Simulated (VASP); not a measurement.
# InSe2: single point with PBE

InSe2:

```
CELL_PARAMETERS angstrom
3.89489 0.00000 0.00000
0.00000 3.89489 0.00000
0.00000 0.00000 9.62623
ATOMIC_POSITIONS crystal
In 0.50000 0.00000 0.29353
In 0.00000 0.50000 0.70751
Se 0.50000 0.50000 0.00000
Se 0.00000 0.00000 0.00000
Se 0.50000 0.00000 0.63379
Se 0.00000 0.50000 0.36621
```

```json
{
  "Program": "VASP 6.6.1",
  "Task": "single point",
  "Functional": "PBE",
  "Potentials or basis": "VASP PAW PBE potentials, release 64 (In_d, Se)",
  "Cutoff": "500 eV",
  "k mesh": "7 × 7 × 3",
  "Occupations": "gaussian, width 0.1 eV",
  "Spin": "no spin polarisation",
  "Dipole correction": "no",
  "Further INCAR settings": "ALGO = Normal; EDIFF = 1e-06; NBANDS = 34"
}
```

```json
{
 "Pressure": "-0.1 GPa",
 "Largest force": "0.095 eV/Å",
 "Band gap on the k mesh": "zero (bands 25 and 26 overlap by 1.41 eV)"
}
```

Forces in eV/Å, atoms in the order of the input:
```
In   0.000  0.000  0.091
In   0.000  0.000 -0.095
Se   0.000  0.000  0.000
Se   0.000  0.000  0.000
Se   0.000  0.000  0.049
Se   0.000  0.000 -0.045
```

Stress tensor (GPa, compression positive):
```
-0.53  0.00  0.00
 0.00 -0.53  0.00
 0.00  0.00  0.66
```

Levels at points of the mesh, in eV from the Fermi level:
```
           k point  band 22  band 23  band 24  band 25  band 26  band 27  band 28  band 29
(0.00, 0.00, 0.00)    -1.89    -1.59    -1.59     0.25     0.68     2.85     2.85     3.39
```

It took 80 s on 1 thread of Intel(R) Xeon(R) Processor (Emerald Rapids), on a shared host, peak memory 0.26 GiB.

Caveat: spin-orbit coupling is left out, which moves the levels of the heavy elements.
